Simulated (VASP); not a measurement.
ZnS, 4 atoms in the cell. Symmetry: P6_3mc, No. 186, hexagonal system. Conventional cell: a = 3.883 Å, b = 3.883 Å, c = 6.271 Å, α = 90.00°, β = 90.00°, γ = 120.00°. Within 3.1 Å of Zn (site symmetry 3m) lie 4 S at 2.36 to 2.37 Å. Within 3.1 Å of S (site symmetry 3m) lie 4 Zn at 2.36 to 2.37 Å.  This cell differs from its parent crystal: biaxial strain in the a-b plane: +1.0 %, then relaxed in part.

```yaml
Program: VASP 6.6.1
Task: single point
Functional: PBE
Potentials_or_basis: VASP PAW PBE potentials, release 64 (Zn, S)
Cutoff: 520 eV
k_mesh: 12 × 12 × 4
Occupations: gaussian, width 0.02 eV
Spin: no spin polarisation
Dipole_correction: no
Further_INCAR_settings: ALGO = Normal; EDIFF = 1e-06; NBANDS = 26
```

Potentials or basis: VASP PAW PBE potentials, release 64 (Zn, S).

The run is started by

```sh
$ cat potpaw_PBE.64/Zn/POTCAR potpaw_PBE.64/S/POTCAR > POTCAR
$ mpirun -np 1 vasp_std > vasp.out
```

Hardware: 1 thread of AMD EPYC 9R45 96-Core Processor (Zen 5), on a shared host.

Question: How long does it take, and how much memory?

Answer: Wall time 48 s on 1 thread of AMD EPYC 9R45 96-Core Processor (Zen 5) (shared host), peak memory 0.22 GiB. Counts: scf iterations 14, k points 57.
